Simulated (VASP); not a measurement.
# Cu4H (Cm) in VASP: single point with PBEsol

Aim: the single point of Cu4H with PBEsol.

Program: VASP 6.6.1. These are calculated values, not measurements. Logs are shortened: lines on timing, memory, paths and dates and some standing lists are left out, and cuts for length are marked.

## (1) The cell of the first run

It takes space group Cm (No. 8, monoclinic). Conventional cell: a = 7.230 Å, b = 5.112 Å, c = 2.556 Å, α = 90.00°, β = 90.00°, γ = 90.00°. Within 2.2 Å of Cu (site symmetry 1) lie 2 H at 1.56 to 2.16 Å. Within 2.1 Å of Cu (site symmetry m) lie 1 H at 1.56 Å. Cu (site symmetry m) has 4 H at 2.15 to 3.00 Å and 12 Cu at 2.56 Å within 3.0 Å. H (site symmetry m) has 6 Cu at 1.56 to 2.16 Å within 2.2 Å.

## (2) Single point, PBEsol

INCAR reads:

```
PREC = Accurate ; ENCUT = 520
EDIFF = 1E-6 ; ISMEAR = -1
SIGMA = 0.1 ; LREAL = False
LASPH = True ; NELM = 120
ALGO = Normal ; ISIF = 2
LWAVE = False ; LCHARG = True
GGA = PS ; LELF = True
LVHAR = True ; NBANDS = 30
GGA_COMPAT = False
```

KPOINTS reads:

```
Automatic mesh
0
Gamma
  3 3 5
```

POSCAR reads:

```
Cu4H
1.0
    0.0000000000      3.6150000000      3.6150000000
    3.6150000000      0.0000000000      3.6150000000
    1.8075000000      1.8075000000      0.0000000000
Cu H
4 1
Direct
    0.0000000000      0.0000000000      0.0000000000
    0.0000000000      0.5000000000      0.0000000000
    0.5000000000      0.0000000000      0.0000000000
    0.5000000000      0.5000000000      0.0000000000
   -0.2080847856      0.2919769018      0.5847294606
```

Potentials or basis: VASP PAW PBE potentials, release 64 (Cu, H).

The run is started by

```bash
cat potpaw_PBE.64/Cu/POTCAR potpaw_PBE.64/H/POTCAR > POTCAR
mpirun -np 1 vasp_std > vasp.out
```

OUTCAR:

```text
PREC = Accurate
   ENCUT = 520
   EDIFF = 1E-6
   ISMEAR = -1
   LREAL = False
   LASPH = True
   NELM = 120
   ISIF = 2
   GGA = PS

 ion  position               nearest neighbor table
   1  0.000  0.000  0.000-   5 1.56   3 2.56   2 2.56   2 2.56   3 2.56   2 2.56   2 2.56   4 2.56
                             3 2.56   3 2.56   4 2.56
   2  0.000  0.500  0.000-   5 1.56   1 2.56   4 2.56   1 2.56   4 2.56   1 2.56   1 2.56   3 2.56
                             4 2.56   3 2.56   4 2.56
   3  0.500  0.000  0.000-   1 2.56   4 2.56   1 2.56   4 2.56   4 2.56   2 2.56   4 2.56   1 2.56
                             1 2.56   2 2.56
   4  0.500  0.500  0.000-   5 1.56   3 2.56   2 2.56   2 2.56   3 2.56   3 2.56   1 2.56   3 2.56
                             2 2.56   1 2.56   2 2.56
   5  0.792  0.292  0.585-   4 1.56   1 1.56   2 1.56

  LATTYP: Found a base centered orthorhombic cell.
 ALAT       =     5.1123820280
 B/A-ratio  =     1.4142135624
 C/A-ratio  =     0.5000000000

  Lattice vectors:

 A1 = (  -1.8075000000,   1.8075000000,  -3.6150000000)
 A2 = (  -1.8075000000,   1.8075000000,   3.6150000000)
 A3 = (   1.8075000000,   1.8075000000,   0.0000000000)

Analysis of symmetry for initial positions (statically):
=====================================================================
 Subroutine PRICEL returns:
 Original cell was already a primitive cell.

 Routine SETGRP: Setting up the symmetry group for a
 base centered orthorhombic supercell.

 Subroutine GETGRP returns: Found  1 space group operations
 (whereof  1 operations were pure point group operations)
 out of a pool of  8 trial point group operations.

The static configuration has the point symmetry C_1 .

Analysis of symmetry for dynamics (positions and initial velocities):
=====================================================================
 Subroutine PRICEL returns:
 Original cell was already a primitive cell.

 Routine SETGRP: Setting up the symmetry group for a
 base centered orthorhombic supercell.

 Subroutine GETGRP returns: Found  1 space group operations
 (whereof  1 operations were pure point group operations)
 out of a pool of  8 trial point group operations.

The dynamic configuration has the point symmetry C_1 .

 Subroutine INISYM returns: Found  1 space group operations
 (whereof  1 operations are pure point group operations),
 and found     1 'primitive' translations

----------------------------------------------------------------------------------------

                                     Primitive cell

  volume of cell :      47.2416

  direct lattice vectors                    reciprocal lattice vectors
     0.000000000  3.615000000  3.615000000    -0.138312586  0.138312586  0.138312586
     3.615000000  0.000000000  3.615000000     0.138312586 -0.138312586  0.138312586
     1.807500000  1.807500000  0.000000000     0.276625173  0.276625173 -0.276625173

  length of vectors
     5.112382028  5.112382028  2.556191014     0.239564427  0.239564427  0.479128854

  position of ions in fractional coordinates (direct lattice)
     0.000000000  0.000000000  0.000000000
     0.000000000  0.500000000  0.000000000
     0.500000000  0.000000000  0.000000000
     0.500000000  0.500000000  0.000000000
     0.791915214  0.291976902  0.584729461

  ion indices of the primitive-cell ions
   primitive index   ion index
                 1           1
                 2           2
                 3           3
                 4           4
                 5           5

----------------------------------------------------------------------------------------

 KPOINTS: Automatic mesh

Automatic generation of k-mesh.
 Grid dimensions read from file:
 generate k-points for:    3    3    5

 Generating k-lattice:

  Cartesian coordinates                     Fractional coordinates (reciprocal lattice)
    -0.046104195  0.046104195  0.046104195     0.333333333  0.000000000  0.000000000
     0.046104195 -0.046104195  0.046104195     0.000000000  0.333333333  0.000000000
     0.055325035  0.055325035 -0.055325035     0.000000000  0.000000000  0.200000000

  Length of vectors
     0.079854809  0.079854809  0.095825771

  Shift w.r.t. Gamma in fractional coordinates (k-lattice)
     0.000000000  0.000000000  0.000000000

 -----------------------------------------------------------------------------
|                                                                             |
|           W    W    AA    RRRRR   N    N  II  N    N   GGGG   !!!           |
|           W    W   A  A   R    R  NN   N  II  NN   N  G    G  !!!           |
|           W    W  A    A  R    R  N N  N  II  N N  N  G       !!!           |
|           W WW W  AAAAAA  RRRRR   N  N N  II  N  N N  G  GGG   !            |
|           WW  WW  A    A  R   R   N   NN  II  N   NN  G    G                |
|           W    W  A    A  R    R  N    N  II  N    N   GGGG   !!!           |
|                                                                             |
|     Your reciprocal lattice and k-lattice belong to different lattice       |
|     classes:                                                                |
|                                                                             |
|        The reciprocal lattice is base centered orthorhombic,                |
|        whereas your k-lattice is base-centered monoclinic.                  |
|                                                                             |
|     Results are often still useful ...                                      |
|                                                                             |
 -----------------------------------------------------------------------------

 WARNING: IBZKPT: internal override: KBLOWUP is changed to .FALSE.
      ... skipping the blow-up phase ...

 Subroutine IBZKPT returns following result:
 ===========================================

 Found     23 irreducible k-points:

 Following reciprocal coordinates:
            Coordinates               Weight
  0.000000  0.000000  0.000000      1.000000
  0.333333  0.000000  0.000000      2.000000
  0.000000  0.333333  0.000000      2.000000
  0.333333  0.333333  0.000000      2.000000
 -0.333333  0.333333  0.000000      2.000000
  0.000000  0.000000  0.200000      2.000000
[... 15 lines left out ...]
  0.333333 -0.333333  0.400000      2.000000
 -0.333333 -0.333333  0.400000      2.000000
   k-points           NKPTS =     23   k-points in BZ     NKDIM =     23   number of bands    NBANDS=     30
   number of dos      NEDOS =    301   number of ions     NIONS =      5
   total plane-waves  NPLWV =  32000
   dimension x,y,z NGX =    40 NGY =   40 NGZ =   20
   dimension x,y,z NGXF=    80 NGYF=   80 NGZF=   40
   ions per type =               4   1
   NGX,Y,Z   is equivalent  to a cutoff of  13.01, 13.01, 13.01 a.u.
   NGXF,Y,Z  is equivalent  to a cutoff of  26.01, 26.01, 26.01 a.u.
 SYSTEM =  unknown system
   PREC   = accura    normal or accurate (medium, high low for compatibility)
   ISTART =      0    job   : 0-new  1-cont  2-samecut
   ICHARG =      2    charge: 1-file 2-atom 10-const
   ISPIN  =      1    spin polarized calculation?
   LNONCOLLINEAR =      F non collinear calculations
   LSORBIT =      F    spin-orbit coupling
   LASPH  =      T    aspherical Exc in radial PAW
   ENCUT  =  520.0 eV  38.22 Ry    6.18 a.u.   9.51  9.51  4.75*2*pi/ulx,y,z
   NELM   =    120;   NELMIN=  2; NELMDL= -5     # of ELM steps
   EDIFF  = 0.1E-05   stopping-criterion for ELM
   LREAL  =      F    real-space projection
   EDIFFG = 0.1E-04   stopping-criterion for IOM
   NSW    =      0    number of steps for IOM
   IBRION =     -1    ionic relax: 0-MD 1-quasi-New 2-CG
   NFREE  =      0    steps in history (QN), initial steepest desc. (CG)
   ISIF   =      2    stress and relaxation
   ISYM   =      2    0-nonsym 1-usesym 2-fastsym
   POTIM  = 0.5000    time-step for ionic-motion
   TEBEG  =    0.0;   TEEND  =   0.0 temperature during run
   PSTRESS=    0.0 pullay stress
   NELECT =      45.0000    total number of electrons
   NUPDOWN=      -1.0000    fix difference up-down
   EMIN   =  10.00;   EMAX   =-10.00  energy-range for DOS
   EFERMI =   0.00;   METHOD = LEGACY
   ISMEAR =    -1;   SIGMA  =   0.10  broadening in eV -4-tet -1-fermi 0-gaus
   EFERMI_NEDOS =   21; number of points for ismear=-14 and -15
   IALGO  =     38    algorithm
   IMIX   =      4    mixing-type and parameters
     AMIX     =   0.40;   BMIX     =  1.00
     AMIX_MAG =   1.60;   BMIX_MAG =  1.00
  volume/ion in A,a.u.               =       9.45        63.76
  Fermi-wavevector in a.u.,A,eV,Ry     =   1.610784  3.043941 35.302027  2.594626
  Thomas-Fermi vector in A             =   2.706279
   LORBIT       =      0    0 simple, 1 ext, 2 COOP (PROOUT), +10 PAW based schemes
   GGA     = PS    functional components
   LHFCALC =     F    Hartree Fock is set to
   AEXX    =    0.0000 exact exchange contribution
   IVDW    =     0    specifies the selected vdW correction
   LEPSILON=     F    determine dielectric tensor
   LRPA    =     F    only Hartree local field effects (RPA)
 non-spin polarized calculation
  energy-cutoff  :      520.00
  volume of cell :       47.24
 maximum number of plane-waves:      1321
 NGX is ok and might be reduce to    40

 number of electron      45.0000006 magnetization

 Free energy of the ion-electron system (eV)
  ---------------------------------------------------
  ext. energy  EPLUGINS =         0.00000000
  ---------------------------------------------------
  free energy    TOTEN  =       -19.84982873 eV

  energy without entropy =      -19.80927872  energy(sigma->0) =      -19.82955372

 E-fermi :   7.9762     XC(G=0): -13.1198

 val. band max:        7.9663851682   @ k =   0.0000  -0.3333   0.4000
 cond. band min:       8.1791608999   @ k =  -0.3333   0.3333   0.4000
 fundamental gap:      0.2127757317
 Fermi energy:         7.9761759351

 k-point     1 :       0.0000    0.0000    0.0000
  band No.  band energies     occupation
      1      -3.4292      2.00000
      2       1.5561      2.00000
      3       2.4258      2.00000
      4       2.5066      2.00000
      5       3.1398      2.00000
      6       4.0268      2.00000
[... 22 lines left out ...]
     29      20.2573      0.00000
     30      23.9766      0.00000

 k-point     2 :       0.3333    0.0000    0.0000
  band No.  band energies     occupation
      1      -2.8104      2.00000
      2       0.8193      2.00000
      3       2.5026      2.00000
      4       2.8706      2.00000
      5       3.3367      2.00000
      6       3.8821      2.00000
[... 22 lines left out ...]
     29      20.4094      0.00000
     30      22.4148      0.00000

 k-point     3 :       0.0000    0.3333    0.0000
  band No.  band energies     occupation
      1      -2.8105      2.00000
      2       0.8193      2.00000
      3       2.5027      2.00000
      4       2.8704      2.00000
      5       3.3368      2.00000
      6       3.8822      2.00000
[... 22 lines left out ...]
     29      20.4093      0.00000
     30      22.4148      0.00000

 k-point     4 :       0.3333    0.3333    0.0000
  band No.  band energies     occupation
      1      -2.6267      2.00000
      2       1.1411      2.00000
      3       2.6659      2.00000
      4       2.6963      2.00000
      5       3.4475      2.00000
      6       3.8555      2.00000
[... 583 lines left out ...]
     29      18.4391      0.00000
     30      19.0355      0.00000

 k-point    22 :       0.3333   -0.3333    0.4000
  band No.  band energies     occupation
      1      -0.7539      2.00000
      2       2.7159      2.00000
      3       3.3832      2.00000
      4       3.5093      2.00000
      5       3.6990      2.00000
      6       3.7766      2.00000
[... 22 lines left out ...]
     29      17.5305      0.00000
     30      18.3753      0.00000

 k-point    23 :      -0.3333   -0.3333    0.4000
  band No.  band energies     occupation
      1      -0.7944      2.00000
      2       2.3939      2.00000
      3       2.9203      2.00000
      4       3.2107      2.00000
      5       3.3838      2.00000
      6       3.4545      2.00000
[... 22 lines left out ...]
     29      16.0948      0.00000
     30      16.3263      0.00000

------------------------ aborting loop because EDIFF is reached ----------------------------------------

  FORCE on cell =-STRESS in cart. coord.  units (eV):
  Direction    XX          YY          ZZ          XY          YZ          ZX
  --------------------------------------------------------------------------------------
  -------------------------------------------------------------------------------------
  Total        2.2339232      2.2313517      2.4541486     -1.0978836     -0.3020528     -0.3028772
  in kB       75.7624329     75.6752233     83.2312717    -37.2341943    -10.2439745    -10.2719333
  external PRESSURE =      78.2229760 kB  Pullay stress =       0.0000000 kB

 VOLUME and BASIS-vectors are now :
 -----------------------------------------------------------------------------
  energy-cutoff  :      520.00
  volume of cell :       47.24
      direct lattice vectors                 reciprocal lattice vectors
     0.000000000  3.615000000  3.615000000    -0.138312586  0.138312586  0.138312586
     3.615000000  0.000000000  3.615000000     0.138312586 -0.138312586  0.138312586
     1.807500000  1.807500000  0.000000000     0.276625173  0.276625173 -0.276625173

 POSITION                                       TOTAL-FORCE (eV/Angst)
 -----------------------------------------------------------------------------------
      0.00000      0.00000      0.00000        -0.614567      1.284987     -0.278299
      1.80750      0.00000      1.80750        -0.114250     -0.114119      1.375749
      0.00000      1.80750      1.80750         0.032261      0.032171     -0.240773
      1.80750      1.80750      3.61500         1.286874     -0.614848     -0.278760
      2.11240      3.91967      3.91827        -0.590319     -0.588191     -0.577917
 -----------------------------------------------------------------------------------
    total drift:                                0.000098      0.000064      0.000137

  FREE ENERGIE OF THE ION-ELECTRON SYSTEM (eV)
  ---------------------------------------------------
  free  energy   TOTEN  =       -19.8498287300 eV

  energy  without entropy=      -19.8092787176  energy(sigma->0) =      -19.82955372
```

It took 66 s on 1 thread of Intel Xeon 8481C, shared host; peak memory 0.18 GiB.

Results:

| Property | Result |
| --- | --- |
| Free energy | -19.8498 eV |
| Pressure | 7.8 GPa |
| Largest force | 1.453 eV/Å |
| Band gap on the k mesh | zero (an odd number of electrons rules out a gap without spin polarisation) |

Forces in eV/Å, atoms in the order of the input:
```
Cu  -0.615  1.285 -0.278
Cu  -0.114 -0.114  1.376
Cu   0.032  0.032 -0.241
Cu   1.287 -0.615 -0.279
H   -0.590 -0.588 -0.578
```

Stress tensor (GPa, compression positive):
```
 7.58 -3.72 -1.03
-3.72  7.57 -1.02
-1.03 -1.02  8.32
```

Levels at points of the mesh, in eV from the Fermi level:
```csv
k point,band 20,band 21,band 22,band 23,band 24,band 25,band 26,band 27
"(0.00, 0.00, 0.00)",-1.79,-1.75,-1.70,-1.28,0.74,3.13,3.34,6.03
```

Caveat: the k points lie up to 0.60 Å⁻¹ apart, too coarse for converged energies and pressures of a metal; the PAW data sets were made with another functional, which shifts forces and pressure a little.

The gap in the log of VASP goes by the Fermi energy; the results here count the filled bands.